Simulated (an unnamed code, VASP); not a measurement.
## Two plane-wave programs on P

Contents of INCAR:

```
ALGO = Normal
DIPOL = 0.5 0.5 0.391
EDIFF = 1E-7
ENCUT = 520
GGA = PE
IDIPOL = 3
ISIF = 2
ISMEAR = 0
IVDW = 12
LASPH = T
LCHARG = F
LDIPOL = T
LREAL = F
LWAVE = F
NBANDS = 30
NELM = 60
PREC = Accurate
SIGMA = 0.05
```

KPOINTS

```
k-points
0
Gamma
  8 6 1
```

Contents of POSCAR:

```
P
1.0
    3.2961869271      0.0000000000      0.0000000000
    0.0000000000      4.4391555608      0.0000000000
    0.0000000000      0.0000000000     21.7461973993
P
8
Direct
    0.5000000000      0.9174951521      0.2069327302
    0.0000000000      0.5825048479      0.2069327302
    0.5000000000      0.0825048479      0.3045635326
    0.0000000000      0.4174951521      0.3045635326
    0.5000000000      0.0825048479      0.4774673249
    0.0000000000     -0.2524854563      0.4774673249
    0.5000000000     -0.7524854563      0.5750981273
    0.0000000000     -0.4174951521      0.5750981273
```

Input for the unnamed code:

```yaml
crystal:
  lattice:
    - [3.2961869271, 0.0, 0.0]
    - [0.0, 4.4391555608, 0.0]
    - [0.0, 0.0, 21.7461973993]
  atoms:
    - { symbol: P, position: [0.5, 0.9174951521, 0.2069327302] }
    - { symbol: P, position: [0.0, 0.5825048479, 0.2069327302] }
    - { symbol: P, position: [0.5, 0.0825048479, 0.3045635326] }
    - { symbol: P, position: [0.0, 0.4174951521, 0.3045635326] }
    - { symbol: P, position: [0.5, 0.0825048479, 0.4774673249] }
    - { symbol: P, position: [0.0, -0.2524854563, 0.4774673249] }
    - { symbol: P, position: [0.5, -0.7524854563, 0.5750981273] }
    - { symbol: P, position: [0.0, -0.4174951521, 0.5750981273] }
basis:
  ecutwfc: 420
kpoints:
  mp_grid: { grid: [8, 6, 1] }
hamiltonian:
  xc: pbe
  dispersion: d3bj
scf:
  occupations: { method: gaussian, width: 0.05 }
output:
  forces: true
  eigenvalues: true
efield:
  axis: 3
  dipole_correction: true
  ramp_width: 0.04
```

Alike in both runs: task single point; functional PBE; dispersion D3(BJ); k mesh 8 × 6 × 1; occupations gaussian, width 0.05 eV; no spin polarisation.

```csv
,VASP,unnamed code
version,VASP 6.6.1,unnamed code
potentials or method,"VASP PAW PBE potentials, release 64 (P)","scalar-relativistic, plane waves, PAW"
plane-wave cutoff (eV),520,420
valence electrons in the cell,40,40
```

VASP gave:

```
gap on the k mesh at the Fermi level (eV) : 0.48
least direct gap on the mesh (eV)         : 0.48
rms of the force components (eV/Å)        : 0.037
```

Question: What did the unnamed code give for the same quantities?

Answer: gap on the k mesh at the Fermi level (eV): 0.46; least direct gap on the mesh (eV): 0.46; rms of the force components (eV/Å): 0.048.

Atom by atom the forces differ by 0.031 eV/Å (rms over components).

Time and hardware:

- unnamed code: 18 s of wall time on 1 thread of an Arm Neoverse V1, started by `dft run input.yaml --threads 1 --pin off --max-ram 3072MiB --backend cpu --events-out ev --progress --plain --runs-dir out`.

Each run was timed once on a shared host, so it is rough. A time includes anything else that the run computed. The unnamed code was a development build. These times show the scale of the cost.
